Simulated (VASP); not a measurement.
# Hf in VASP: a series of runs

Hf is run at these levels: PBE; tasks: single point, relaxation of cell and atoms.

Everything below comes from runs of VASP 6.6.1. Logs are shortened: lines on timing, memory, paths and dates and some standing lists are left out, and cuts for length are marked.

### Step 1. The cell of the first run

It takes space group R-3m (No. 166, trigonal). The conventional cell has a = 4.089 Å, b = 4.089 Å, c = 5.160 Å, α = 90.00°, β = 90.00°, γ = 120.00°. Hf (site symmetry -3m) has 6 Hf at 2.92 Å within 3.8 Å.

### Step 2. Single point, PBE (equal xy, yz and zx shear strains of +2 %)

INCAR reads:

```
SYSTEM = Hf
ALGO = Normal ; EDIFF = 1E-6
ENCUT = 520 ; GGA = PE
ISIF = 2 ; ISMEAR = -1
LASPH = .TRUE. ; LCHARG = .FALSE.
LREAL = .FALSE. ; LWAVE = .FALSE.
NBANDS = 11 ; NELM = 60
PREC = Accurate ; SIGMA = 0.03
```

KPOINTS reads:

```
k-points
0
G
  12 12 12
  0 0 0
```

POSCAR reads:

```
Hf
1.0
    2.9204338382      0.0292043384      0.0292043384
    0.0292043384      2.9204338382      0.0292043384
    0.0292043384      0.0292043384      2.9204338382
Hf
1
Direct
    0.0000000000      0.0000000000      0.0000000000
```

Potentials or basis: VASP PAW PBE potentials, release 64 (Hf_pv).

Command:

```bash
$ cat potpaw_PBE.64/Hf_pv/POTCAR > POTCAR
$ mpirun -np 1 vasp_std > vasp.out
```

OUTCAR:

```text
SYSTEM = Hf
   EDIFF = 1E-6
   ENCUT = 520
   GGA = PE
   ISIF = 2
   ISMEAR = -1
   LASPH = .TRUE.
   LREAL = .FALSE.
   NELM = 60
   PREC = Accurate

 ion  position               nearest neighbor table
   1  0.000  0.000  0.000-

  LATTYP: Found a trigonal (rhomboedric) cell.
 ALAT       =     2.9207258670
 COS(alpha) =     0.0200959808

  Lattice vectors:

 A1 = (   2.9204338382,   0.0292043384,   0.0292043384)
 A2 = (   0.0292043384,   2.9204338382,   0.0292043384)
 A3 = (   0.0292043384,   0.0292043384,   2.9204338382)

Analysis of symmetry for initial positions (statically):
=====================================================================
 Subroutine PRICEL returns:
 Original cell was already a primitive cell.

 Routine SETGRP: Setting up the symmetry group for a
 trigonal (rhombohedral) supercell.

 Subroutine GETGRP returns: Found 12 space group operations
 (whereof 12 operations were pure point group operations)
 out of a pool of 12 trial point group operations.

The static configuration has the point symmetry D_3d.

Analysis of symmetry for dynamics (positions and initial velocities):
=====================================================================
 Subroutine PRICEL returns:
 Original cell was already a primitive cell.

 Routine SETGRP: Setting up the symmetry group for a
 trigonal (rhombohedral) supercell.

 Subroutine GETGRP returns: Found 12 space group operations
 (whereof 12 operations were pure point group operations)
 out of a pool of 12 trial point group operations.

The dynamic configuration has the point symmetry D_3d.

 Subroutine INISYM returns: Found 12 space group operations
 (whereof 12 operations are pure point group operations),
 and found     1 'primitive' translations

----------------------------------------------------------------------------------------

                                     Primitive cell

  volume of cell :      24.9008

  direct lattice vectors                    reciprocal lattice vectors
     2.920433838  0.029204338  0.029204338     0.342482698 -0.003390918 -0.003390918
     0.029204338  2.920433838  0.029204338    -0.003390918  0.342482698 -0.003390918
     0.029204338  0.029204338  2.920433838    -0.003390918 -0.003390918  0.342482698

  length of vectors
     2.920725867  2.920725867  2.920725867     0.342516269  0.342516269  0.342516269

  position of ions in fractional coordinates (direct lattice)
     0.000000000  0.000000000  0.000000000

  ion indices of the primitive-cell ions
   primitive index   ion index
                 1           1

----------------------------------------------------------------------------------------

 KPOINTS: k-points

Automatic generation of k-mesh.
 Grid dimensions read from file:
 generate k-points for:   12   12   12

 Generating k-lattice:

  Cartesian coordinates                     Fractional coordinates (reciprocal lattice)
     0.028540225 -0.000282576 -0.000282576     0.083333333  0.000000000  0.000000000
    -0.000282576  0.028540225 -0.000282576     0.000000000  0.083333333  0.000000000
    -0.000282576 -0.000282576  0.028540225     0.000000000  0.000000000  0.083333333

  Length of vectors
     0.028543022  0.028543022  0.028543022

  Shift w.r.t. Gamma in fractional coordinates (k-lattice)
     0.000000000  0.000000000  0.000000000

 Subroutine IBZKPT returns following result:
 ===========================================

 Found    189 irreducible k-points:

 Following reciprocal coordinates:
            Coordinates               Weight
  0.000000  0.000000  0.000000      1.000000
  0.083333 -0.000000 -0.000000      6.000000
  0.166667 -0.000000 -0.000000      6.000000
  0.250000 -0.000000 -0.000000      6.000000
  0.333333  0.000000  0.000000      6.000000
  0.416667 -0.000000 -0.000000      6.000000
[... 16 lines left out ...]
  0.500000  0.166667 -0.000000     12.000000
 -0.416667  0.166667  0.000000     12.000000
 [... further k-points ...]
   k-points           NKPTS =    189   k-points in BZ     NKDIM =    189   number of bands    NBANDS=     11
   number of dos      NEDOS =    301   number of ions     NIONS =      1
   total plane-waves  NPLWV =  13824
   dimension x,y,z NGX =    24 NGY =   24 NGZ =   24
   dimension x,y,z NGXF=    48 NGYF=   48 NGZF=   48
   ions per type =               1
   NGX,Y,Z   is equivalent  to a cutoff of  13.66, 13.66, 13.66 a.u.
   NGXF,Y,Z  is equivalent  to a cutoff of  27.32, 27.32, 27.32 a.u.
 SYSTEM =  Hf
   PREC   = accura    normal or accurate (medium, high low for compatibility)
   ISTART =      0    job   : 0-new  1-cont  2-samecut
   ICHARG =      2    charge: 1-file 2-atom 10-const
   ISPIN  =      1    spin polarized calculation?
   LNONCOLLINEAR =      F non collinear calculations
   LSORBIT =      F    spin-orbit coupling
   LASPH  =      T    aspherical Exc in radial PAW
   ENCUT  =  520.0 eV  38.22 Ry    6.18 a.u.   5.43  5.43  5.43*2*pi/ulx,y,z
   NELM   =     60;   NELMIN=  2; NELMDL= -5     # of ELM steps
   EDIFF  = 0.1E-05   stopping-criterion for ELM
   LREAL  =      F    real-space projection
   EDIFFG = 0.1E-04   stopping-criterion for IOM
   NSW    =      0    number of steps for IOM
   IBRION =     -1    ionic relax: 0-MD 1-quasi-New 2-CG
   NFREE  =      0    steps in history (QN), initial steepest desc. (CG)
   ISIF   =      2    stress and relaxation
   ISYM   =      2    0-nonsym 1-usesym 2-fastsym
   POTIM  = 0.5000    time-step for ionic-motion
   TEBEG  =    0.0;   TEEND  =   0.0 temperature during run
   PSTRESS=    0.0 pullay stress
   NELECT =      10.0000    total number of electrons
   NUPDOWN=      -1.0000    fix difference up-down
   EMIN   =  10.00;   EMAX   =-10.00  energy-range for DOS
   EFERMI =   0.00;   METHOD = LEGACY
   ISMEAR =    -1;   SIGMA  =   0.03  broadening in eV -4-tet -1-fermi 0-gaus
   EFERMI_NEDOS =   21; number of points for ismear=-14 and -15
   IALGO  =     38    algorithm
   IMIX   =      4    mixing-type and parameters
     AMIX     =   0.40;   BMIX     =  1.00
     AMIX_MAG =   1.60;   BMIX_MAG =  1.00
  volume/ion in A,a.u.               =      24.90       168.04
  Fermi-wavevector in a.u.,A,eV,Ry     =   1.207825  2.282458 19.848733  1.458841
  Thomas-Fermi vector in A             =   2.343451
   LORBIT       =      0    0 simple, 1 ext, 2 COOP (PROOUT), +10 PAW based schemes
   GGA     = PE    functional components
   LHFCALC =     F    Hartree Fock is set to
   AEXX    =    0.0000 exact exchange contribution
   IVDW    =     0    specifies the selected vdW correction
   LEPSILON=     F    determine dielectric tensor
   LRPA    =     F    only Hartree local field effects (RPA)
 non-spin polarized calculation
  energy-cutoff  :      520.00
  volume of cell :       24.90
 maximum number of plane-waves:       691
 NGX is ok and might be reduce to    24
   NGX = 11   NGY = 11   NGZ = 11

 number of electron      10.0000003 magnetization

 Free energy of the ion-electron system (eV)
  ---------------------------------------------------
  ext. energy  EPLUGINS =         0.00000000
  ---------------------------------------------------
  free energy    TOTEN  =        -8.85045592 eV

  energy without entropy =       -8.84657327  energy(sigma->0) =       -8.84851460

 E-fermi :   3.7892     XC(G=0): -10.7109

 val. band max:        3.7887427831   @ k =  -0.2500  -0.3333   0.1667
 cond. band min:       3.7967029732   @ k =  -0.3333   0.4167   0.3333
 fundamental gap:      0.0079601901
 Fermi energy:         3.7891726493

 k-point     1 :       0.0000    0.0000    0.0000
  band No.  band energies     occupation
      1     -26.2441      2.00000
      2     -26.2441      2.00000
      3     -26.2146      2.00000
      4      -2.6909      2.00000
      5       2.3789      2.00000
      6       2.3789      2.00000
      7      10.1546      0.00000
      8      10.1546      0.00000
      9      10.2178      0.00000
     10      16.3405      0.00000
     11      16.6663      0.00000

 k-point     2 :       0.0833   -0.0000   -0.0000
  band No.  band energies     occupation
      1     -26.3009      2.00000
      2     -26.2388      2.00000
      3     -26.2170      2.00000
      4      -2.5105      2.00000
      5       2.4311      2.00000
      6       2.5440      2.00000
      7       9.7943      0.00000
      8       9.8359      0.00000
      9      10.2011      0.00000
     10      15.6122      0.00000
     11      16.8306      0.00000

 k-point     3 :       0.1667   -0.0000   -0.0000
  band No.  band energies     occupation
      1     -26.4722      2.00000
      2     -26.2241      2.00000
      3     -26.2041      2.00000
      4      -2.0081      2.00000
      5       2.5783      2.00000
      6       2.9957      2.00000
      7       8.9861      0.00000
      8       9.0351      0.00000
      9      10.2634      0.00000
     10      14.0278      0.00000
     11      16.8322      0.00000

 k-point     4 :       0.2500   -0.0000   -0.0000
  band No.  band energies     occupation
      1     -26.7009      2.00000
      2     -26.2040      2.00000
      3     -26.1844      2.00000
      4      -1.2817      2.00000
      5       2.7908      2.00000
      6       3.5623      1.99896
      7       8.1194      0.00000
      8       8.1775      0.00000
      9      10.3522      0.00000
     10      12.7762      0.00000
     11      16.8304      0.00000

 k-point     5 :       0.3333    0.0000    0.0000
  band No.  band energies     occupation
      1     -26.9220      2.00000
      2     -26.1838      2.00000
      3     -26.1645      2.00000
      4      -0.4572      2.00000
      5       3.0185      2.00000
      6       3.9074      0.03812
      7       7.4085      0.00000
      8       7.4739      0.00000
      9      10.4435      0.00000
     10      12.3391      0.00000
     11      16.8307      0.00000
[... 211 lines left out ...]
 k-point    21 :       0.3333    0.1667   -0.0000
  band No.  band energies     occupation
      1     -26.8930      2.00000
      2     -26.4017      2.00000
      3     -26.1548      2.00000
      4       0.1565      2.00000
      5       3.3138      2.00000
      6       4.1192      0.00003
      7       6.7041      0.00000
      8       7.6010      0.00000
      9       9.4632      0.00000
     10      13.1456      0.00000
     11      16.8162      0.00000

 k-point    22 :       0.4167    0.1667    0.0000
  band No.  band energies     occupation
      1     -27.0491      2.00000
      2     -26.3853      2.00000
      3     -26.1402      2.00000
      4       0.9508      2.00000
      5       3.1223      2.00000
      6       3.9593      0.00686
      7       7.0290      0.00000
      8       7.1729      0.00000
      9       9.5464      0.00000
     10      13.0286      0.00000
     11      16.8244      0.00000

 k-point    23 :       0.5000    0.1667   -0.0000
  band No.  band energies     occupation
      1     -27.1058      2.00000
      2     -26.3799      2.00000
      3     -26.1347      2.00000
      4       1.4022      2.00000
      5       2.8279      2.00000
      6       3.9551      0.00791
      7       6.9936      0.00000
      8       7.1739      0.00000
      9       9.5711      0.00000
     10      13.2200      0.00000
     11      16.8254      0.00000

 k-point    24 :      -0.4167    0.1667    0.0000
  band No.  band energies     occupation
      1     -27.0504      2.00000
      2     -26.3868      2.00000
      3     -26.1400      2.00000
      4       0.9913      2.00000
      5       3.1285      2.00000
      6       3.9789      0.00358
      7       7.0336      0.00000
      8       7.1536      0.00000
      9       9.5277      0.00000
     10      13.0361      0.00000
     11      16.8227      0.00000

 [... further k-points ...]

------------------------ aborting loop because EDIFF is reached ----------------------------------------

  FORCE on cell =-STRESS in cart. coord.  units (eV):
  Direction    XX          YY          ZZ          XY          YZ          ZX
  --------------------------------------------------------------------------------------
  -------------------------------------------------------------------------------------
  Total       -0.0610627     -0.0610627     -0.0610627      0.1413275      0.1413275      0.1413275
  in kB       -3.9289245     -3.9289245     -3.9289245      9.0933650      9.0933650      9.0933650
  external PRESSURE =      -3.9289245 kB  Pullay stress =       0.0000000 kB

 VOLUME and BASIS-vectors are now :
 -----------------------------------------------------------------------------
  energy-cutoff  :      520.00
  volume of cell :       24.90
      direct lattice vectors                 reciprocal lattice vectors
     2.920433838  0.029204338  0.029204338     0.342482698 -0.003390918 -0.003390918
     0.029204338  2.920433838  0.029204338    -0.003390918  0.342482698 -0.003390918
     0.029204338  0.029204338  2.920433838    -0.003390918 -0.003390918  0.342482698

 POSITION                                       TOTAL-FORCE (eV/Angst)
 -----------------------------------------------------------------------------------
      0.00000      0.00000      0.00000        -0.000000     -0.000000      0.000000
 -----------------------------------------------------------------------------------
    total drift:                                0.000000      0.000000      0.000000

  FREE ENERGIE OF THE ION-ELECTRON SYSTEM (eV)
  ---------------------------------------------------
  free  energy   TOTEN  =        -8.8504559179 eV

  energy  without entropy=       -8.8465732746  energy(sigma->0) =       -8.84851460
```

It took 46 s on 1 thread of Intel Xeon 8259CL, shared host; peak memory 0.18 GiB.

Results:

* Free energy: -8.8505 eV
* Pressure: -0.4 GPa
* Band gap on the k mesh: zero (band 5 reaches 4.72 eV, above the bottom of band 6 at 2.38 eV)

Caveat: the cell differs from its parent crystal (equal xy, yz and zx shear strains of +2 %); spin-orbit coupling is left out, which moves the levels of the heavy elements.

### Step 3. Relaxation of cell and atoms, PBE

This run uses another cell than the first one, of 28.30 Å³/atom, 1.137 times its volume.

INCAR reads:

```
SYSTEM = Hf
ALGO = Normal
EDIFF = 1E-6
EDIFFG = -0.005
ENCUT = 600
GGA = PE
IBRION = 2
ISIF = 3
ISMEAR = -1
LASPH = .TRUE.
LCHARG = .FALSE.
LREAL = .FALSE.
LWAVE = .FALSE.
NELM = 100
NSW = 100
PREC = Accurate
SIGMA = 0.03
```

KPOINTS is that of step 2.

POSCAR reads:

```
Hf
1.0
    3.0475574160      0.0000000000      0.0000000000
    0.0000000000      3.0475574160      0.0000000000
    0.0000000000      0.0000000000      3.0475574160
Hf
1
Direct
    0.0000000000      0.0000000000      0.0000000000
```

Potentials or basis: VASP PAW PBE potentials, release 64 (Hf_pv).

Command:

```bash
$ cat potpaw_PBE.64/Hf_pv/POTCAR > POTCAR
$ mpirun -np 1 vasp_std > vasp.out
```

OUTCAR:

```text
SYSTEM = Hf
   EDIFF = 1E-6
   EDIFFG = -0.005
   ENCUT = 600
   GGA = PE
   IBRION = 2
   ISIF = 3
   ISMEAR = -1
   LASPH = .TRUE.
   LREAL = .FALSE.
   NELM = 100
   NSW = 100
   PREC = Accurate

 ion  position               nearest neighbor table
   1  0.000  0.000  0.000-

  LATTYP: Found a simple cubic cell.
 ALAT       =     3.0475574160

  Lattice vectors:

 A1 = (   3.0475574160,   0.0000000000,   0.0000000000)
 A2 = (   0.0000000000,   3.0475574160,   0.0000000000)
 A3 = (   0.0000000000,   0.0000000000,   3.0475574160)

Analysis of symmetry for initial positions (statically):
=====================================================================
 Subroutine PRICEL returns:
 Original cell was already a primitive cell.

 Routine SETGRP: Setting up the symmetry group for a
 simple cubic supercell.

 Subroutine GETGRP returns: Found 48 space group operations
 (whereof 48 operations were pure point group operations)
[... 173 lines left out ...]
      1     -27.4125      2.00000
      2     -27.4125      2.00000
      3     -27.4125      2.00000
      4      -3.0719      2.00000
      5       1.8683      2.00000
      6       1.8683      2.00000
      7       8.5676      0.00000
      8       8.5676      0.00000
      9       8.5676      0.00000
[... 345 lines left out ...]
--------------------------------------- Ionic step        3  -------------------------------------------

 number of electron      10.0000004 magnetization

 Free energy of the ion-electron system (eV)
  ---------------------------------------------------
  ext. energy  EPLUGINS =         0.00000000
  ---------------------------------------------------
  free energy    TOTEN  =        -8.84696420 eV

  energy without entropy =       -8.84328900  energy(sigma->0) =       -8.84512660

 E-fermi :   3.8280     XC(G=0): -10.7254

 val. band max:        3.7444242216   @ k =   0.4167   0.3333   0.3333
 cond. band min:       3.8317136146   @ k =   0.5000   0.2500   0.2500
 fundamental gap:      0.0872893930
 Fermi energy:         3.8280224442

 k-point     1 :       0.0000    0.0000    0.0000
  band No.  band energies     occupation
      1     -26.2021      2.00000
      2     -26.2021      2.00000
      3     -26.2021      2.00000
      4      -2.6794      2.00000
      5       2.3846      2.00000
      6       2.3846      2.00000
      7      10.2332      0.00000
      8      10.2332      0.00000
      9      10.2332      0.00000
[... 304 lines left out ...]
  FREE ENERGIE OF THE ION-ELECTRON SYSTEM (eV)
  ---------------------------------------------------
  free  energy   TOTEN  =        -8.8469642046 eV

  energy  without entropy=       -8.8432889992  energy(sigma->0) =       -8.84512660

 reached required accuracy - stopping structural energy minimisation
```

OSZICAR:

```text
N       E                     dE             d eps       ncg     rms          rms(c)
DAV:   1     0.840252708593E+01    0.84025E+01   -0.63479E+03  1528   0.112E+03
[... 23 lines left out ...]
DAV:   2    -0.891282210826E+01    0.26609E+00   -0.44035E-01  1520   0.599E+00    0.163E+00
DAV:   3    -0.884757693867E+01    0.65245E-01   -0.21304E-01  1577   0.365E+00    0.777E-01
DAV:   4    -0.884713267446E+01    0.44426E-03   -0.26810E-03  1734   0.532E-01    0.522E-01
DAV:   5    -0.884695204359E+01    0.18063E-03   -0.13610E-03  1709   0.218E-01    0.875E-02
DAV:   6    -0.884696575726E+01   -0.13714E-04   -0.53607E-05  1921   0.495E-02    0.338E-02
DAV:   7    -0.884696424975E+01    0.15075E-05   -0.88580E-07  1163   0.893E-03    0.409E-03
DAV:   8    -0.884696420460E+01    0.45146E-07   -0.47327E-08   762   0.187E-03
   3 F= -.88469642E+01 E0= -.88451266E+01  d E =-.975196E-01
```

CONTCAR:

```text
Hf
   1.00000000000000
     2.9168791212024390   -0.0000000000000000    0.0000000000000000
     0.0000000000000000    2.9168791212024390    0.0000000000000000
     0.0000000000000000    0.0000000000000000    2.9168791212024390
  Hf
     1
Direct
     0.0000000000000000    0.0000000000000000    0.0000000000000000

  0.00000000E+00  0.00000000E+00  0.00000000E+00
```

Wall time 53 s (1 thread of Intel Xeon 8259CL, shared host); peak memory 0.17 GiB.

What came out:

```yaml
Free_energy: -8.8470 eV
Relaxed_volume: 24.82 Å³/atom
Relaxed_cell: a = 2.917 Å, b = 2.917 Å, c = 2.917 Å, α = 90.00°, β = 90.00°, γ = 90.00°
Space_group_after_relaxing_to_0.05_Å: Pm-3m (No. 221)
Energy_gained_by_relaxing: 97.5 meV/atom
Ionic_steps: 3
Pressure_after_relaxing: 0.0 GPa
Band_gap_on_the_k_mesh: zero (band 5 reaches 4.70 eV, above the bottom of band 6 at 2.38 eV)
```

The path:
| step | energy change (eV) | largest force (eV/Å) | pressure (GPa) | volume (Å³) |
| --- | --- | --- | --- | --- |
| 1 | 0.0000 | 0.0000 | -8.08 | 28.30 |
| 2 | -0.0565 | 0.0000 | 6.98 | 22.85 |
| 3 | -0.0975 | 0.0000 | -0.01 | 24.82 |

Final structure:
```
Hf
1.0
     2.91688    0.00000    0.00000
     0.00000    2.91688    0.00000
     0.00000    0.00000    2.91688
Hf
1
Cartesian
  0.0000 0.0000 0.0000
```

Levels at points of the mesh, in eV from the Fermi level:
```tsv
k point	band 2	band 3	band 4	band 5	band 6	band 7	band 8	band 9
(0.00, 0.00, 0.00)	-30.03	-30.03	-6.51	-1.44	-1.44	6.41	6.41	6.41
(0.50, 0.00, 0.00)	-29.95	-29.95	-3.18	-0.55	-0.13	3.02	3.02	6.77
(0.50, 0.50, 0.00)	-30.82	-29.87	-2.85	-0.67	3.74	3.74	4.37	4.37
(0.50, 0.50, 0.50)	-30.71	-30.71	-1.29	-1.29	-1.29	6.87	8.85	8.85
```

Caveat: spin-orbit coupling is left out, which moves the levels of the heavy elements.
